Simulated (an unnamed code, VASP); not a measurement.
# Ru in VASP and in the unnamed code

Contents of INCAR:

```
PREC     = Accurate       # precision mode
ENCUT    = 500            # plane-wave cutoff, eV
EDIFF    = 1E-6           # SCF threshold, eV
ISMEAR   = 0              # smearing method
SIGMA    = 0.1            # smearing width, eV
LREAL    = F              # projectors in reciprocal space
LASPH    = T              # aspherical terms in the spheres
NELM     = 120            # most SCF steps
ALGO     = Normal         # electronic algorithm
ISIF     = 2              # what is computed and relaxed
LWAVE    = F              # write WAVECAR
LCHARG   = F              # write CHGCAR
GGA      = PS             # functional
IVDW     = 12             # dispersion correction
NBANDS   = 21             # bands
GGA_COMPAT= F
```

The input KPOINTS:

```
regular mesh
0
Gamma
  9 9 4
```

POSCAR

```
Ru
1.0
    2.6900000000      0.0000000000      0.0000000000
   -1.3450000000      2.3296083000      0.0000000000
    0.0000000000      0.0000000000      4.2500000000
Ru
2
Direct
    0.3333333000      0.6666667000      0.2500000000
    0.6666667000      0.3333333000      0.7500000000
```

Input for the unnamed code:

```yaml
crystal:
  lattice:
    - [2.69, 0.0, 0.0]
    - [-1.345, 2.3296083, 0.0]
    - [0.0, 0.0, 4.25]
  atoms:
    - { symbol: Ru, position: [0.3333333, 0.6666667, 0.25] }
    - { symbol: Ru, position: [0.6666667, 0.3333333, 0.75] }
basis:
  ecutwfc: 420
kpoints:
  mp_grid: { grid: [9, 9, 4] }
hamiltonian:
  xc: pbesol
  dispersion: d3bj
  pseudopotentials: { kind: paw, paw: { folder: soft_1 } }
scf:
  occupations: { method: gaussian, width: 0.1 }
output:
  forces: true
  stress: true
  eigenvalues: true
```

Alike in both runs: task single point; functional PBEsol; dispersion D3(BJ); k mesh 9 × 9 × 4; occupations gaussian, width 0.1 eV; no spin polarisation.

|  | VASP | unnamed code |
| --- | --- | --- |
| version | VASP 6.6.1 | unnamed code |
| potentials or method | VASP PAW PBE potentials, release 64 (Ru_pv) | scalar-relativistic, plane waves, PAW |
| plane-wave cutoff (eV) | 500 | 420 |
| valence electrons in the cell | 28 | 32 |

```tsv
	VASP	unnamed code	unnamed code less VASP
gap on the k mesh at the Fermi level (eV)	none	none	-
pressure (GPa)	-7.1	-7.0	+0.09
traceless stress, the component that is largest in VASP (GPa)	-1.28	-1.30	-0.017
```

VASP's potentials were made for PBE, not for PBEsol, and the unnamed code warns of the same on its side. A gap of «none» marks a metal or a gap that the smearing closes. VASP's potentials hold 28 valence electrons a cell and the unnamed code's 32, so a difference there can come from the potentials and not from the codes.

The k mesh is coarse, so the values compare programs but aren't converged.

Time and hardware:

- unnamed code: 0.21 s of wall time on 4 threads of an AMD EPYC 9R45 (Zen 5), started by `dft run input.yaml --threads 4 --pin off --max-ram 12288MiB --backend cpu --events-out ev --progress --plain --runs-dir out`.

Each run was timed once on a host shared with other jobs, which can slow it. A run may also have computed things that aren't shown. The unnamed code was a development build.
